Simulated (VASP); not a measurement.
# GaAs (F-43m) in VASP: vibrations by perturbation theory with PBE

Aim: the vibrations by perturbation theory of GaAs with PBE.

Program: VASP 6.6.1. These are calculated values, not measurements. Logs are shortened: lines on timing, memory, paths and dates and some standing lists are left out, and cuts for length are marked.

### Step 1. The cell of the first run

It takes space group F-43m (No. 216, cubic). The conventional cell has a = 5.665 Å, b = 5.665 Å, c = 5.665 Å, α = 90.00°, β = 90.00°, γ = 90.00°. Within 3.2 Å of Ga (site symmetry -43m) lie 4 As at 2.45 Å. As (site symmetry -43m) has 4 Ga at 2.45 Å within 3.2 Å.

### Step 2. Vibrations by perturbation theory, PBE

The input, INCAR:

```
SYSTEM = GaAs
PREC     = Accurate       ! precision mode
ENCUT    = 500            ! plane-wave cutoff, eV
EDIFF    = 1E-8           ! SCF threshold, eV
ISMEAR   = 0              ! smearing method
SIGMA    = 0.01           ! smearing width, eV
LREAL    = .FALSE.        ! projectors in reciprocal space
LASPH    = .TRUE.         ! aspherical terms in the spheres
NELM     = 120            ! most SCF steps
ALGO     = Normal         ! electronic algorithm
ISIF     = 2              ! what is computed and relaxed
LWAVE    = .FALSE.        ! write WAVECAR
LCHARG   = .TRUE.         ! write CHGCAR
GGA      = PE             ! functional
NBANDS   = 16             ! bands
IBRION   = 8              ! ionic algorithm
NSW      = 1              ! ionic steps
LEPSILON = .TRUE.         ! dielectric tensor by DFPT
GGA_COMPAT= .FALSE.
```

The input, KPOINTS:

```
Automatic mesh
0
G
  7 7 7
  0 0 0
```

The input, POSCAR:

```
GaAs
1.0
    0.0000000000      2.8324871016      2.8324871016
    2.8324871016      0.0000000000      2.8324871016
    2.8324871016      2.8324871016      0.0000000000
Ga As
1 1
Direct
    0.0000000000      0.0000000000      0.0000000000
    0.7500000000      0.7500000000      0.7500000000
```

Potentials or basis: VASP PAW PBE potentials, release 64 (Ga_d, As).

On the command line:

```bash
$ cat potpaw_PBE.64/Ga_d/POTCAR potpaw_PBE.64/As/POTCAR > POTCAR
$ mpirun -np 1 vasp_std > vasp.out
```

OUTCAR:

```text
SYSTEM = GaAs
   PREC = Accurate
   ENCUT = 500
   EDIFF = 1E-8
   ISMEAR = 0
   LREAL = .FALSE.
   LASPH = .TRUE.
   NELM = 120
   ISIF = 2
   GGA = PE
   IBRION = 8
   NSW = 1
   LEPSILON = .TRUE.

 ion  position               nearest neighbor table
   1  0.000  0.000  0.000-   2 2.45   2 2.45   2 2.45   2 2.45
   2  0.750  0.750  0.750-   1 2.45   1 2.45   1 2.45   1 2.45

  LATTYP: Found a face centered cubic cell.
 ALAT       =     5.6649742032

  Lattice vectors:

 A1 = (   0.0000000000,   2.8324871016,   2.8324871016)
 A2 = (   2.8324871016,   0.0000000000,   2.8324871016)
 A3 = (   2.8324871016,   2.8324871016,   0.0000000000)

Analysis of symmetry for initial positions (statically):
=====================================================================
 Subroutine PRICEL returns:
 Original cell was already a primitive cell.

 Routine SETGRP: Setting up the symmetry group for a
 face centered cubic supercell.

 Subroutine GETGRP returns: Found 24 space group operations
 (whereof 24 operations were pure point group operations)
 out of a pool of 48 trial point group operations.

The static configuration has the point symmetry T_d .

Analysis of symmetry for dynamics (positions and initial velocities):
=====================================================================
 Subroutine PRICEL returns:
 Original cell was already a primitive cell.

 Routine SETGRP: Setting up the symmetry group for a
 face centered cubic supercell.

 Subroutine GETGRP returns: Found 24 space group operations
 (whereof 24 operations were pure point group operations)
 out of a pool of 48 trial point group operations.

The dynamic configuration has the point symmetry T_d .

 Subroutine INISYM returns: Found 24 space group operations
 (whereof 24 operations are pure point group operations),
 and found     1 'primitive' translations

----------------------------------------------------------------------------------------

                                     Primitive cell

  volume of cell :      45.4500

  direct lattice vectors                    reciprocal lattice vectors
     0.000000000  2.832487102  2.832487102    -0.176523310  0.176523310  0.176523310
     2.832487102  0.000000000  2.832487102     0.176523310 -0.176523310  0.176523310
     2.832487102  2.832487102  0.000000000     0.176523310  0.176523310 -0.176523310

  length of vectors
     4.005741674  4.005741674  4.005741674     0.305747342  0.305747342  0.305747342

  position of ions in fractional coordinates (direct lattice)
     0.000000000  0.000000000  0.000000000
     0.750000000  0.750000000  0.750000000

  ion indices of the primitive-cell ions
   primitive index   ion index
                 1           1
                 2           2

----------------------------------------------------------------------------------------

 KPOINTS: Automatic mesh

Automatic generation of k-mesh.
 Grid dimensions read from file:
 generate k-points for:    7    7    7

 Generating k-lattice:

  Cartesian coordinates                     Fractional coordinates (reciprocal lattice)
[... 521 lines left out ...]

 Free energy of the ion-electron system (eV)
  ---------------------------------------------------
  ---------------------------------------------------
  free energy    TOTEN  =        -5.57730158 eV

  energy without entropy =       -5.57730158

------------------------ aborting loop because EDIFF is reached ----------------------------------------

--------------------------------------- Ionic step        2  -------------------------------------------

------------------------ aborting loop because EDIFF is reached ----------------------------------------

--------------------------------------- Ionic step        3  -------------------------------------------

------------------------ aborting loop because EDIFF is reached ----------------------------------------

 PIEZOELECTRIC TENSOR FIELD DIRECTION 3  (e Angst)
 -----------------------------------------------------------------------------
    -0.00059  3.34072  0.00000           (  0.00001  0.01532  0.00000)
     3.34072 -0.00059  0.00000           (  0.01532  0.00001  0.00000)
     0.00000  0.00000 -0.00079           (  0.00000  0.00000 -0.00000)

 PIEZOELECTRIC TENSOR FIELD DIRECTION 3  (C/m^2)
 -----------------------------------------------------------------------------
    -0.00021  1.17765  0.00000
     1.17765 -0.00021  0.00000
     0.00000  0.00000 -0.00028

--------------------------------------- Ionic step        4  -------------------------------------------

------------------------ aborting loop because EDIFF is reached ----------------------------------------

[... ionic steps 5 to 6 ...]

--------------------------------------- Ionic step        7  -------------------------------------------

 Free energy of the ion-electron system (eV)
  ---------------------------------------------------
  ---------------------------------------------------
  free energy    TOTEN  =        -0.04383324 eV

  energy without entropy =       -0.04383324

------------------------ aborting loop because EDIFF is reached ----------------------------------------

 INTERNAL STRAIN TENSOR  FOR ION    2  DIRECTION 1   (eV/Angst):
 -----------------------------------------------------------------------------
    -0.00778  0.00000  0.00000
     0.00000  0.00595  7.42449
     0.00000  7.42449  0.00595

 MACROSCOPIC STATIC DIELECTRIC TENSOR (including local field effects in DFT)
 ------------------------------------------------------
          43.551760    -0.000000    -0.000000
          -0.000000    43.551760    -0.000000
           0.000000    -0.000000    43.551760
 ------------------------------------------------------

 PIEZOELECTRIC TENSOR (including local field effects)  for field in x, y, z        (e  Angst)
          XX          YY          ZZ          XY          YZ          ZX
  --------------------------------------------------------------------------------
  x    -0.00000    -0.00000    -0.00000    -0.00000     3.35446    -0.00000
  y     0.00000     0.00000    -0.00000     0.00000    -0.00000     3.35446
  z     0.00000     0.00000    -0.00000     3.35446     0.00000     0.00000

 PIEZOELECTRIC TENSOR (including local field effects)  for field in x, y, z        (C/m^2)
          XX          YY          ZZ          XY          YZ          ZX
  --------------------------------------------------------------------------------
  x    -0.00000    -0.00000    -0.00000    -0.00000     1.18249    -0.00000
  y     0.00000     0.00000    -0.00000     0.00000    -0.00000     1.18249
  z     0.00000     0.00000    -0.00000     1.18249     0.00000     0.00000

 BORN EFFECTIVE CHARGES (including local field effects) (in |e|, cummulative output)
 ---------------------------------------------------------------------------------
 ion    1
    1     2.43351     0.00000     0.00000
    2     0.00000     2.43351    -0.00000
    3     0.00000    -0.00000     2.43351
 ion    2
    1    -2.43351     0.00000    -0.00000
    2     0.00000    -2.43351     0.00000
    3     0.00000     0.00000    -2.43351

 INTERNAL STRAIN TENSOR FOR ION    2 for displacements in x,y,z  (eV/Angst):
          X           Y           Z          XY          YZ          ZX
  --------------------------------------------------------------------------------
  x    -0.00000    -0.00000    -0.00000     0.00000     7.42449     0.00000
  y    -0.00000    -0.00000    -0.00000     0.00000     0.00000     7.42449
  z    -0.00000    -0.00000    -0.00000     7.42449     0.00000     0.00000

 SECOND DERIVATIVES (NOT SYMMETRIZED)
 ------------------------------------
               1X          1Y          1Z          2X          2Y          2Z
  1X    -9.369366    0.000000    0.000000    9.369366    0.000000    0.000000
  1Y     0.000000   -9.369366    0.000000    0.000000    9.369366    0.000000
  1Z     0.000000    0.000000   -9.369366    0.000000    0.000000    9.369366
  2X     9.430589   -0.000000    0.000000   -9.430589    0.000000   -0.000000
  2Y    -0.000000    9.430589   -0.000000    0.000000   -9.430589    0.000000
  2Z     0.000000   -0.000000    9.430589   -0.000000    0.000000   -9.430589

 Eigenvectors and eigenvalues of the dynamical matrix
 ----------------------------------------------------

   1 f  =    7.975323 THz    50.110434 2PiTHz  266.028149 cm-1    32.983272 meV
             X         Y         Z           dx          dy          dz
      0.000000  0.000000  0.000000    -0.000000    0.718572    0.000000
      4.248731  4.248731  4.248731    -0.000000   -0.695453    0.000000
[... 21 lines left out ...]
   6 f/i=    0.012979 THz     0.081551 2PiTHz    0.432939 cm-1     0.053678 meV
             X         Y         Z           dx          dy          dz
      0.000000  0.000000  0.000000    -0.695453   -0.000000   -0.000000
      4.248731  4.248731  4.248731    -0.718572   -0.000000    0.000000

--------------------------------------------------------------------------------------------------------

 MACROSCOPIC STATIC DIELECTRIC TENSOR IONIC CONTRIBUTION
 ------------------------------------------------------
           2.508239     0.000000    -0.000000
           0.000000     2.508239    -0.000000
          -0.000000    -0.000000     2.508239
 ------------------------------------------------------

 ELASTIC MODULI CONTR FROM IONIC RELAXATION (kBar)
 Direction    XX          YY          ZZ          XY          YZ          ZX
 --------------------------------------------------------------------------------
 XX          -0.0000     -0.0000     -0.0000      0.0000      0.0000      0.0000
 YY          -0.0000     -0.0000     -0.0000      0.0000      0.0000      0.0000
 ZZ          -0.0000     -0.0000     -0.0000      0.0000      0.0000      0.0000
 XY           0.0000      0.0000      0.0000   -205.2105      0.0000      0.0000
 YZ           0.0000      0.0000      0.0000      0.0000   -205.2105     -0.0000
 ZX           0.0000      0.0000      0.0000      0.0000     -0.0000   -205.2105
 --------------------------------------------------------------------------------

 PIEZOELECTRIC TENSOR IONIC CONTR  for field in x, y, z        (C/m^2)
          XX          YY          ZZ          XY          YZ          ZX
  --------------------------------------------------------------------------------
  x     0.00000     0.00000     0.00000     0.00000    -0.67508    -0.00000
  y     0.00000     0.00000     0.00000     0.00000    -0.00000    -0.67508
  z     0.00000     0.00000     0.00000    -0.67508     0.00000     0.00000
```

It took 11 min on 1 thread of Intel Xeon 8481C, shared host; peak memory 0.27 GiB.

Results:

```yaml
Electronic_dielectric_tensor_diagonal: 43.55
Born_charges_mean_of_the_diagonal: Ga +2.43; As -2.43 e
Highest_phonon_frequency_at_Γ_LO-TO_splitting_left_out: 266 cm⁻¹
```

Phonon frequencies in cm⁻¹ (negative: imaginary):
```tsv
q point	frequencies
(0.000, 0.000, 0.000)	0 0 0 266 266 266
```

Electronic dielectric tensor:
```
43.55  0.00  0.00
 0.00 43.55  0.00
 0.00  0.00 43.55
```

Born effective charge tensors (e):
atom 1, Ga
```
2.43 0.00 0.00
0.00 2.43 0.00
0.00 0.00 2.43
```
atom 2, As
```
-2.43  0.00  0.00
 0.00 -2.43  0.00
 0.00  0.00 -2.43
```

Caveat: the cell stands under pressure or tension, which shifts response properties.
